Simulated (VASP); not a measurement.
A run of VASP 6.6.1:

INCAR

```
SYSTEM = BP
PREC = Accurate
ENCUT = 420
EDIFF = 1E-6
ISMEAR = 0
SIGMA = 0.05
LREAL = .FALSE.
LASPH = .TRUE.
NELM = 120
ALGO = Normal
ISIF = 2
LWAVE = .FALSE.
LCHARG = .FALSE.
LDIPOL = .TRUE.
IDIPOL = 3
DIPOL = 0.5 0.5 0.365
GGA = PE
IVDW = 12
NBANDS = 16
GGA_COMPAT = .FALSE.
NELMDL = -8
```

File KPOINTS:

```
regular mesh
0
G
  9 9 1
  0 0 0
```

The input POSCAR:

```
BP
1.0
    3.2059829897      0.0000000000      0.0000000000
   -1.6029914949      2.7764627132      0.0000000000
    0.0000000000      0.0000000000     17.5000000000
B P
2 2
Direct
    0.3333333333      0.6666666667      0.2568065657
    0.8333333333      1.0000000000      0.4724178641
    0.6666666667      0.3333333333      0.2571428571
    0.5000000000      1.3333333333      0.4720496403
```

Potentials or basis: VASP PAW PBE potentials, release 64 (B, P).

Run with:

```bash
$ cat potpaw_PBE.64/B/POTCAR potpaw_PBE.64/P/POTCAR > POTCAR
$ mpirun -np 1 vasp_std > vasp.out
```

Hardware: 1 thread of Intel Xeon 8481C, with other jobs on the host.

Q: How long does it take, and how much memory?

A: Wall time 100 s on 1 thread of Intel Xeon 8481C (shared host), peak memory 0.28 GiB. Counts: scf iterations 24, k points 41.
